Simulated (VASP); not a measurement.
# Be (P6_3/mmc) in VASP: notebook

The runs below take Be through relaxation of cell and atoms, with PBEsol.

All numbers are computed with VASP 6.6.1; they aren't measurements. Logs are shortened: lines on timing, memory, paths and dates and some standing lists are left out, and cuts for length are marked.

## Step 1: The cell of the first run

Symmetry: P6_3/mmc, No. 194, hexagonal system. Conventional cell: a = 1.756 Å, b = 1.756 Å, c = 2.845 Å, α = 90.00°, β = 90.00°, γ = 120.00°. Be (site symmetry -6m2) has 12 Be at 1.75 to 1.76 Å within 2.3 Å.

## Step 2: Relaxation of cell and atoms, PBEsol, target pressure 290 GPa, at which the enthalpy is minimised

INCAR

```
SYSTEM = Be
PREC     = Accurate       ! precision mode
ENCUT    = 600            ! plane-wave cutoff, eV
EDIFF    = 1E-6           ! SCF threshold, eV
ISMEAR   = -1             ! smearing method
SIGMA    = 0.05           ! smearing width, eV
LREAL    = .FALSE.        ! projectors in reciprocal space
LASPH    = .TRUE.         ! aspherical terms in the spheres
NELM     = 100            ! most SCF steps
ALGO     = Normal         ! electronic algorithm
ISIF     = 3              ! what is computed and relaxed
LWAVE    = .FALSE.        ! write WAVECAR
LCHARG   = .FALSE.        ! write CHGCAR
GGA      = PS             ! functional
IBRION   = 2              ! ionic algorithm
NSW      = 60             ! ionic steps
EDIFFG   = -0.005         ! ionic threshold
PSTRESS  = 2900.0
```

KPOINTS

```
regular mesh
0
G
  25 25 13
  0 0 0
```

POSCAR

```
Be
1.0
    1.7560587847      0.0000000000      0.0000000000
   -0.8780293923      1.5207915181      0.0000000000
    0.0000000000      0.0000000000      2.8448152312
Be
2
Direct
    0.3333333333      0.6666666667      0.2500000000
    0.6666666667      0.3333333333      0.7500000000
```

Potentials or basis: VASP PAW PBE potentials, release 64 (Be).

On the command line:

```console
$ cat potpaw_PBE.64/Be/POTCAR > POTCAR
$ mpirun -np 1 vasp_std > vasp.out
```

OUTCAR:

```text
SYSTEM = Be
   PREC = Accurate
   ENCUT = 600
   EDIFF = 1E-6
   ISMEAR = -1
   LREAL = .FALSE.
   LASPH = .TRUE.
   NELM = 100
   ISIF = 3
   GGA = PS
   IBRION = 2
   NSW = 60
   EDIFFG = -0.005
   PSTRESS = 2900.0

 ion  position               nearest neighbor table
   1  0.333  0.667  0.250-   2 1.75   2 1.75   2 1.75   2 1.75   2 1.75   2 1.75
   2  0.667  0.333  0.750-   1 1.75   1 1.75   1 1.75   1 1.75   1 1.75   1 1.75

  LATTYP: Found a hexagonal cell.
 ALAT       =     1.7560587847
 C/A-ratio  =     1.6200000000

  Lattice vectors:

 A1 = (   1.7560587847,   0.0000000000,   0.0000000000)
 A2 = (  -0.8780293923,   1.5207915181,   0.0000000000)
 A3 = (   0.0000000000,   0.0000000000,   2.8448152312)

Analysis of symmetry for initial positions (statically):
=====================================================================
 Subroutine PRICEL returns:
 Original cell was already a primitive cell.

 Routine SETGRP: Setting up the symmetry group for a
 hexagonal supercell.

 Subroutine GETGRP returns: Found 24 space group operations
 (whereof 12 operations were pure point group operations)
 out of a pool of 24 trial point group operations.

The static configuration has the point symmetry D_3d.
 The point group associated with its full space group is D_6h.

Analysis of symmetry for dynamics (positions and initial velocities):
=====================================================================
 Subroutine PRICEL returns:
 Original cell was already a primitive cell.

 Routine SETGRP: Setting up the symmetry group for a
 hexagonal supercell.

 Subroutine GETGRP returns: Found 24 space group operations
 (whereof 12 operations were pure point group operations)
 out of a pool of 24 trial point group operations.

The dynamic configuration has the point symmetry D_3d.
 The point group associated with its full space group is D_6h.

 Subroutine INISYM returns: Found 24 space group operations
 (whereof 12 operations are pure point group operations),
 and found     1 'primitive' translations

----------------------------------------------------------------------------------------

                                     Primitive cell

  volume of cell :       7.5974

  direct lattice vectors                    reciprocal lattice vectors
     1.756058785  0.000000000  0.000000000     0.569457019  0.328776163  0.000000000
    -0.878029392  1.520791518  0.000000000     0.000000000  0.657552326  0.000000000
     0.000000000  0.000000000  2.844815231     0.000000000  0.000000000  0.351516678

  length of vectors
     1.756058785  1.756058785  2.844815231     0.657552326  0.657552326  0.351516678

  position of ions in fractional coordinates (direct lattice)
     0.333333333  0.666666667  0.250000000
     0.666666667  0.333333333  0.750000000

  ion indices of the primitive-cell ions
   primitive index   ion index
                 1           1
                 2           2

----------------------------------------------------------------------------------------

 KPOINTS: regular mesh

Automatic generation of k-mesh.
 Grid dimensions read from file:
 generate k-points for:   25   25   13

 Generating k-lattice:

  Cartesian coordinates                     Fractional coordinates (reciprocal lattice)
     0.022778281  0.013151047  0.000000000     0.040000000  0.000000000  0.000000000
     0.000000000  0.026302093  0.000000000     0.000000000  0.040000000  0.000000000
     0.000000000  0.000000000  0.027039744     0.000000000  0.000000000  0.076923077

  Length of vectors
     0.026302093  0.026302093  0.027039744

  Shift w.r.t. Gamma in fractional coordinates (k-lattice)
     0.000000000  0.000000000  0.000000000

 Subroutine IBZKPT returns following result:
 ===========================================

 Found    455 irreducible k-points:

 Following reciprocal coordinates:
            Coordinates               Weight
  0.000000  0.000000  0.000000      1.000000
  0.040000  0.000000  0.000000      6.000000
  0.080000  0.000000  0.000000      6.000000
  0.120000 -0.000000  0.000000      6.000000
  0.160000  0.000000  0.000000      6.000000
  0.200000 -0.000000  0.000000      6.000000
[... 16 lines left out ...]
  0.400000  0.040000  0.000000     12.000000
  0.440000  0.040000  0.000000     12.000000
 [... further k-points ...]
   k-points           NKPTS =    455   k-points in BZ     NKDIM =    455   number of bands    NBANDS=      6
   number of dos      NEDOS =    301   number of ions     NIONS =      2
   total plane-waves  NPLWV =   4704
   dimension x,y,z NGX =    14 NGY =   14 NGZ =   24
   dimension x,y,z NGXF=    28 NGYF=   28 NGZF=   48
   ions per type =               2
   NGX,Y,Z   is equivalent  to a cutoff of  13.25, 13.25, 14.03 a.u.
   NGXF,Y,Z  is equivalent  to a cutoff of  26.51, 26.51, 28.05 a.u.
 SYSTEM =  Be
   PREC   = accura    normal or accurate (medium, high low for compatibility)
   ISTART =      0    job   : 0-new  1-cont  2-samecut
   ICHARG =      2    charge: 1-file 2-atom 10-const
   ISPIN  =      1    spin polarized calculation?
   LNONCOLLINEAR =      F non collinear calculations
   LSORBIT =      F    spin-orbit coupling
   LASPH  =      T    aspherical Exc in radial PAW
   ENCUT  =  600.0 eV  44.10 Ry    6.64 a.u.   3.51  3.51  5.68*2*pi/ulx,y,z
   NELM   =    100;   NELMIN=  2; NELMDL= -5     # of ELM steps
   EDIFF  = 0.1E-05   stopping-criterion for ELM
   LREAL  =      F    real-space projection
   EDIFFG = -.5E-02   stopping-criterion for IOM
   NSW    =     60    number of steps for IOM
   IBRION =      2    ionic relax: 0-MD 1-quasi-New 2-CG
   NFREE  =      1    steps in history (QN), initial steepest desc. (CG)
   ISIF   =      3    stress and relaxation
   ISYM   =      2    0-nonsym 1-usesym 2-fastsym
   POTIM  = 0.5000    time-step for ionic-motion
   TEBEG  =    0.0;   TEEND  =   0.0 temperature during run
   PSTRESS= 2900.0 pullay stress
   NELECT =       4.0000    total number of electrons
   NUPDOWN=      -1.0000    fix difference up-down
   EMIN   =  10.00;   EMAX   =-10.00  energy-range for DOS
   EFERMI =   0.00;   METHOD = LEGACY
   ISMEAR =    -1;   SIGMA  =   0.05  broadening in eV -4-tet -1-fermi 0-gaus
   EFERMI_NEDOS =   21; number of points for ismear=-14 and -15
   IALGO  =     38    algorithm
   IMIX   =      4    mixing-type and parameters
     AMIX     =   0.40;   BMIX     =  1.00
     AMIX_MAG =   1.60;   BMIX_MAG =  1.00
  volume/ion in A,a.u.               =       3.80        25.63
  Fermi-wavevector in a.u.,A,eV,Ry     =   1.321926  2.498078 23.776032  1.747489
  Thomas-Fermi vector in A             =   2.451645
   LORBIT       =      0    0 simple, 1 ext, 2 COOP (PROOUT), +10 PAW based schemes
   GGA     = PS    functional components
   LHFCALC =     F    Hartree Fock is set to
   AEXX    =    0.0000 exact exchange contribution
   IVDW    =     0    specifies the selected vdW correction
   LEPSILON=     F    determine dielectric tensor
   LRPA    =     F    only Hartree local field effects (RPA)
 conjugate gradient relaxation of ions
 non-spin polarized calculation
  energy-cutoff  :      600.00
  volume of cell :        7.60
 maximum number of plane-waves:       269
 NGX is ok and might be reduce to    14

--------------------------------------- Ionic step        1  -------------------------------------------

 number of electron       4.0000000 magnetization

 Free energy of the ion-electron system (eV)
  ---------------------------------------------------
  ext. energy  EPLUGINS =         0.00000000
  ---------------------------------------------------
  free energy    TOTEN  =        -3.57619146 eV

  energy without entropy =       -3.57549729  energy(sigma->0) =       -3.57584437

------------------------ aborting loop because EDIFF is reached ----------------------------------------

  FORCE on cell =-STRESS in cart. coord.  units (eV):
  Direction    XX          YY          ZZ          XY          YZ          ZX
  --------------------------------------------------------------------------------------
  -------------------------------------------------------------------------------------
  Total       14.2288507     14.2288507     14.0230425      0.0000000      0.0000000      0.0000000
  in kB     3000.6656530   3000.6656530   2957.2635931      0.0000001      0.0000000      0.0000000
  external PRESSURE =      86.1982997 kB  Pullay stress =    2900.0000000 kB
[... 175 lines left out ...]
  enthalpy is  TOTEN    =        10.1731459136 eV   P V=       13.8815008301

--------------------------------------- Ionic step        6  -------------------------------------------

 number of electron       4.0000000 magnetization

 Free energy of the ion-electron system (eV)
  ---------------------------------------------------
  ext. energy  EPLUGINS =         0.00000000
  ---------------------------------------------------
  free energy    TOTEN  =        -3.71004387 eV

  energy without entropy =       -3.70935898  energy(sigma->0) =       -3.70970142

 E-fermi :  14.6461     XC(G=0): -13.2594

 val. band max:       14.6236023625   @ k =   0.3600   0.2800   0.3846
 cond. band min:      14.6489224683   @ k =   0.3200   0.0800   0.0000
 fundamental gap:      0.0253201058
 Fermi energy:        14.6460812160

 k-point     1 :       0.0000    0.0000    0.0000
  band No.  band energies     occupation
      1      -0.4531      2.00000
      2       6.3967      2.00000
      3      19.1542      0.00000
      4      43.2873      0.00000
      5      43.2873      0.00000
      6      47.6943      0.00000

 k-point     2 :       0.0400    0.0000    0.0000
  band No.  band energies     occupation
      1      -0.4036      2.00000
      2       6.4978      2.00000
      3      19.1104      0.00000
      4      42.5602      0.00000
      5      42.6068      0.00000
      6      47.7937      0.00000
[... 190 lines left out ...]
 k-point    24 :       0.4400    0.0400    0.0000
  band No.  band energies     occupation
      1       6.0326      2.00000
      2      11.4658      2.00000
      3      19.3133      0.00000
      4      25.5877      0.00000
      5      27.4774      0.00000
      6      29.3875      0.00000

 [... further k-points ...]
[... 5 lines left out ...]
  --------------------------------------------------------------------------------------
  -------------------------------------------------------------------------------------
  Total       13.8903517     13.8903517     13.8894009      0.0000000     -0.0000000      0.0000000
  in kB     2901.4987364   2901.4987364   2901.3001372      0.0000002     -0.0000000      0.0000000
  external PRESSURE =       1.4325367 kB  Pullay stress =    2900.0000000 kB
[... 17 lines left out ...]
  FREE ENERGIE OF THE ION-ELECTRON SYSTEM (eV)
  ---------------------------------------------------
  free  energy   TOTEN  =        -3.7100438719 eV

  energy  without entropy=       -3.7093589757  energy(sigma->0) =       -3.70970142

  enthalpy is  TOTEN    =        10.1731328763 eV   P V=       13.8831767482

 reached required accuracy - stopping structural energy minimisation
```

Run time: 14 s. Hardware: 1 thread of Intel Xeon 6975P-C (Granite Rapids), shared host; peak memory 0.13 GiB.

What came out:

```yaml
Free_energy: -3.7100 eV
Relaxed_volume: 3.84 Å³/atom
Relaxed_cell: a = 1.763 Å, b = 1.763 Å, c = 2.848 Å, α = 90.00°, β = 90.00°, γ = 120.00°
Space_group_after_relaxing_to_0.1_Å: P6_3/mmc (No. 194)
Energy_change_on_relaxing_the_run_minimises_the_enthalpy: -66.9 meV/atom
Ionic_steps: 6
Pressure_after_relaxing: 290.1 GPa
Band_gap_on_the_k_mesh: zero (bands 2 and 3 overlap by 2.50 eV)
```

Step by step:
```tsv
step	energy change (eV)	largest force (eV/Å)	pressure (GPa)	volume (Å³)
1	0.0000	0.0000	298.62	7.60
2	-0.4045	0.0000	272.98	7.82
3	-0.1398	0.0000	289.73	7.67
4	-0.1371	0.0000	289.91	7.67
5	-0.1322	0.0000	290.27	7.67
6	-0.1339	0.0000	290.14	7.67
```

Final structure:
```
CELL_PARAMETERS angstrom
1.76343 0.00000 0.00000
-0.88172 1.52718 0.00000
0.00000 0.00000 2.84808
ATOMIC_POSITIONS crystal
Be 0.33333 0.66667 0.25000
Be 0.66667 0.33333 0.75000
```

Levels at points of the mesh, in eV from the Fermi level:
| k point | band 1 | band 2 | band 3 | band 4 | band 5 | band 6 |
| --- | --- | --- | --- | --- | --- | --- |
| (0.00, 0.00, 0.00) | -15.10 | -8.25 | 4.51 | 28.64 | 28.64 | 33.05 |

Caveat: the cell is relaxed towards a set pressure, so the run minimises the enthalpy, not the energy; the PAW data sets were made with another functional, which shifts forces and pressure a little.

## Step 3: Relaxation of cell and atoms, PBEsol, target pressure 290 GPa, at which the enthalpy is minimised

This run uses another cell than the first one, of 3.82 Å³/atom.

INCAR

```
PREC = Accurate
ENCUT = 600
EDIFF = 1E-7
ISMEAR = -1
SIGMA = 0.05
LREAL = F
LASPH = T
NELM = 60
ALGO = Normal
ISIF = 3
LWAVE = F
LCHARG = F
GGA = PS
IBRION = 2
NSW = 32
EDIFFG = -0.005
PSTRESS = 2900.0
```

KPOINTS

```
regular mesh
0
Gamma
  25 25 13
```

POSCAR

```
Be
1.0
    1.7615210597      0.0000000000      0.0000000000
   -0.8807605298      1.5255219870      0.0000000000
    0.0000000000      0.0000000000      2.8450613186
Be
2
Direct
    0.3333333333      0.6666666667      0.2500000000
    0.6666666667      0.3333333333      0.7500000000
```

Potentials or basis: VASP PAW PBE potentials, release 64 (Be).

On the command line:

```console
$ cat potpaw_PBE.64/Be/POTCAR > POTCAR
$ mpirun -np 1 vasp_std > vasp.out
```

OUTCAR:

```text
PREC = Accurate
   ENCUT = 600
   EDIFF = 1E-7
   ISMEAR = -1
   LREAL = F
   LASPH = T
   NELM = 60
   ISIF = 3
   GGA = PS
   IBRION = 2
   NSW = 32
   EDIFFG = -0.005
   PSTRESS = 2900.0

 ion  position               nearest neighbor table
   1  0.333  0.667  0.250-   2 1.75   2 1.75   2 1.75   2 1.75   2 1.75   2 1.75
   2  0.667  0.333  0.750-   1 1.75   1 1.75   1 1.75   1 1.75   1 1.75   1 1.75

  LATTYP: Found a hexagonal cell.
 ALAT       =     1.7615210597
 C/A-ratio  =     1.6151162672

  Lattice vectors:

 A1 = (   1.7615210597,   0.0000000000,   0.0000000000)
 A2 = (  -0.8807605298,   1.5255219870,   0.0000000000)
 A3 = (   0.0000000000,   0.0000000000,   2.8450613186)

[... 252 lines left out ...]

 number of electron       4.0000000 magnetization

 Free energy of the ion-electron system (eV)
  ---------------------------------------------------
  ext. energy  EPLUGINS =         0.00000000
  ---------------------------------------------------
  free energy    TOTEN  =        -3.71194715 eV

  energy without entropy =       -3.71126197  energy(sigma->0) =       -3.71160456

 E-fermi :  14.6444     XC(G=0): -13.2588

 val. band max:       14.6221915943   @ k =   0.3600   0.2800   0.3846
 cond. band min:      14.6470555363   @ k =   0.3200   0.0800   0.0000
 fundamental gap:      0.0248639420
 Fermi energy:        14.6443812656

 k-point     1 :       0.0000    0.0000    0.0000
  band No.  band energies     occupation
      1      -0.4544      2.00000
      2       6.3950      2.00000
      3      19.1506      0.00000
      4      43.2839      0.00000
      5      43.2839      0.00000
      6      47.6904      0.00000
[... 199 lines left out ...]
 k-point    24 :       0.4400    0.0400    0.0000
  band No.  band energies     occupation
      1       6.0317      2.00000
      2      11.4641      2.00000
      3      19.3107      0.00000
      4      25.5847      0.00000
      5      27.4736      0.00000
      6      29.3848      0.00000

 [... further k-points ...]
[... 5 lines left out ...]
  --------------------------------------------------------------------------------------
  -------------------------------------------------------------------------------------
  Total       13.8874720     13.8874720     13.8831167      0.0000000      0.0000000      0.0000000
  in kB     2900.5017517   2900.5017517   2899.5921074      0.0000001      0.0000000      0.0000000
  external PRESSURE =       0.1985369 kB  Pullay stress =    2900.0000000 kB
[... 21 lines left out ...]
  energy  without entropy=       -3.7112619698  energy(sigma->0) =       -3.71160456

  enthalpy is  TOTEN    =        10.1731224822 eV   P V=       13.8850696365

 reached required accuracy - stopping structural energy minimisation
```

CONTCAR:

```text
Be
   1.00000000000000
     1.7634896288998707    0.0000000000063033    0.0000000000000000
    -0.8817448143944207    1.5272268179327182    0.0000000000000000
    -0.0000000000000000    0.0000000000000000    2.8482899344968540
  Be
     2
Direct
     0.3333333332999970    0.6666666667000030    0.2500000000000000
     0.6666666667000030    0.3333333332999970    0.7500000000000000

  0.00000000E+00  0.00000000E+00  0.00000000E+00
  0.00000000E+00  0.00000000E+00  0.00000000E+00
```

Wall time 11 s (1 thread of Intel Xeon 6975P-C (Granite Rapids), shared host); peak memory 0.13 GiB.

Results:

```
Free energy                                                : -3.7119 eV
Relaxed volume                                             : 3.84 Å³/atom
Relaxed cell                                               : a = 1.763 Å, b = 1.763 Å, c = 2.848 Å, α = 90.00°, β = 90.00°, γ = 120.00°
Space group after relaxing (to 0.1 Å)                      : P6_3/mmc (No. 194)
Energy change on relaxing (the run minimises the enthalpy) : -23.5 meV/atom
Ionic steps                                                : 3
Pressure after relaxing                                    : 290.0 GPa
Band gap on the k mesh                                     : zero (bands 2 and 3 overlap by 2.50 eV)
```

The path:
```tsv
step	energy change (eV)	largest force (eV/Å)	pressure (GPa)	volume (Å³)
1	0.0000	0.0000	293.01	7.65
2	-0.1438	0.0000	283.85	7.73
3	-0.0469	0.0000	290.02	7.67
```

Final structure:
```yaml
crystal:
  lattice:
    - [1.76349, 0.00000, 0.00000]
    - [-0.88174, 1.52723, 0.00000]
    - [0.00000, 0.00000, 2.84829]
  atoms:
    - { symbol: Be, position: [0.33333, 0.66667, 0.25000] }
    - { symbol: Be, position: [0.66667, 0.33333, 0.75000] }
```

Levels at points of the mesh, in eV from the Fermi level:
```csv
k point,band 1,band 2,band 3,band 4,band 5,band 6
"(0.00, 0.00, 0.00)",-15.10,-8.25,4.51,28.64,28.64,33.05
```

Caveat: the cell is relaxed towards a set pressure, so the run minimises the enthalpy, not the energy; the PAW data sets were made with another functional, which shifts forces and pressure a little.

The gap in the log of VASP goes by the Fermi energy; the results here count the filled bands.